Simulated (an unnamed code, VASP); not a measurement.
# Two plane-wave programs on Ti3H

INCAR

```
PREC = Accurate
ENCUT = 520
EDIFF = 1E-6
ISMEAR = 0
SIGMA = 0.1
LREAL = False
LASPH = True
NELM = 80
ALGO = Normal
ISIF = 2
LWAVE = False
LCHARG = False
LDIPOL = True
IDIPOL = 3
DIPOL = 0.5 0.5 0.322
GGA = PE
NBANDS = 47
```

Contents of KPOINTS:

```
Automatic mesh
0
Gamma
  6 6 1
```

The input POSCAR:

```
Ti3H
1.0
    4.6037402166      0.0000000000      0.0000000000
   -2.3018701083      3.9869559800      0.0000000000
    0.0000000000      0.0000000000     22.4968207969
Ti H
6 2
Direct
    0.6666666667      0.3333333333      0.1778029010
    0.3333333333      0.6666666667      0.2195747826
    0.0000000000      0.0000000000      0.2613466643
    0.6666666667      0.3333333333      0.2980472831
    0.3333333333      0.6666666667      0.3304570154
    0.0000000000      0.0000000000      0.3776898467
    0.1671664623      0.8328335377      0.4545896013
    0.4995002043      0.5004997957      0.4545896013
```

Input for the unnamed code:

```yaml
crystal:
  lattice:
    - [4.6037402166, 0.0, 0.0]
    - [-2.3018701083, 3.98695598, 0.0]
    - [0.0, 0.0, 22.4968207969]
  atoms:
    - { symbol: Ti, position: [0.6666666667, 0.3333333333, 0.177802901] }
    - { symbol: Ti, position: [0.3333333333, 0.6666666667, 0.2195747826] }
    - { symbol: Ti, position: [0.0, 0.0, 0.2613466643] }
    - { symbol: Ti, position: [0.6666666667, 0.3333333333, 0.2980472831] }
    - { symbol: Ti, position: [0.3333333333, 0.6666666667, 0.3304570154] }
    - { symbol: Ti, position: [0.0, 0.0, 0.3776898467] }
    - { symbol: H, position: [0.1671664623, 0.8328335377, 0.4545896013] }
    - { symbol: H, position: [0.4995002043, 0.5004997957, 0.4545896013] }
basis:
  ecutwfc: 420
kpoints:
  mp_grid: { grid: [6, 6, 1] }
hamiltonian:
  xc: pbe
  pseudopotentials: { kind: paw, paw: { folder: soft_1 } }
scf:
  occupations: { method: gaussian, width: 0.1 }
output:
  forces: true
  eigenvalues: true
efield:
  axis: 3
  dipole_correction: true
  ramp_width: 0.04
```

Alike in both runs: task single point; functional PBE; k mesh 6 × 6 × 1; occupations gaussian, width 0.1 eV; no spin polarisation.

|  | VASP | unnamed code |
| --- | --- | --- |
| version | VASP 6.6.1 | unnamed code |
| potentials or method | VASP PAW PBE potentials, release 64 (Ti_sv, H) | scalar-relativistic, plane waves, PAW |
| plane-wave cutoff (eV) | 520 | 420 |
| valence electrons in the cell | 74 | 74 |

The unnamed code gave:

- gap on the k mesh at the Fermi level (eV): none
- rms of the force components (eV/Å): 0.744

Q: Estimate VASP's values.

A: gap on the k mesh at the Fermi level (eV): none; rms of the force components (eV/Å): 0.743.

Atom by atom the forces differ by 0.004 eV/Å (rms over components). A gap of «none» marks a metal or a gap that the smearing closes. The functional is the same, so the differences come from potentials, cutoffs and numerics.

Cost of the runs:

- unnamed code: 28 s of wall time on 1 thread of an Intel Xeon Platinum 8488C (Sapphire Rapids), started by `dft run input.yaml --threads 1 --pin off --max-ram 3072MiB --backend cpu --events-out ev --progress --plain --runs-dir out`.

Each time is that of a single run on a shared host, so it is rough. A time includes anything else that the run computed. The unnamed code was a development build. These times show the scale of the cost.
